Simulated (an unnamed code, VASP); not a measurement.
# LiAl2BrN6: VASP beside the unnamed code

```xyz
10
Lattice="5.2190 0.0000 0.0000 -2.6095 4.5198 0.0000 0.0000 0.0000 7.3236" Properties=species:S:1:pos:R:3 pbc="T T T"
Li    0.0000    0.0000    0.0000
Al    0.0000    3.0132    0.0000
Al    2.6095    1.5066    0.0000
N    -1.5318    2.6531    0.6031
N     1.0777    1.8667    0.6031
N     3.0635    0.0000    0.6031
N     2.1554    0.0000    6.7205
N     1.5318    2.6531    6.7205
N    -1.0777    1.8667    6.7205
Br    0.0000    0.0000    3.6618
```

Alike in both runs: functional PBE; k mesh 6 × 6 × 4; no spin polarisation.

The unnamed code relaxed the structure, and its values are those at the end. VASP's run is a single point on that final structure, the one shown.

|  | VASP | unnamed code |
| --- | --- | --- |
| version | VASP 6.6.1 | unnamed code |
| potentials or method | VASP PAW PBE potentials, release 64 (Li_sv, Al, N_h, Br) | PAW plane waves |
| plane-wave cutoff (eV) | 1330 | 420 |
| occupations | fermi-dirac, width 0.1 eV | fermi-dirac |
| valence electrons in the cell | 46 | 46 |

The unnamed code gave:

| Item | Value |
| --- | --- |
| rms of the force components (eV/Å) | 0.004 |

Task: Estimate VASP's values.

Result: rms of the force components (eV/Å): 0.047.

The unnamed code's warnings: stress scf threshold loose, structure snapped to symmetry.

Run times:

|  | VASP | unnamed code |
| --- | --- | --- |
| wall time | not given | 97 s |
| run on | 1 core | 2 threads |
| processor | Intel Xeon Platinum 8259CL (Skylake/Cascade Lake) | Arm Neoverse V2 |
| launch command | `mpirun -np 1 vasp_std > vasp.out` | `dft run input.yaml --threads 2 --pin off --max-ram 3584MiB --backend cpu --events-out ev --progress --plain --runs-dir out` |

Each time is that of a single run on a shared host, so it is rough. The unnamed code's time covers its whole relaxation, of 9 steps. The unnamed code was a development build.
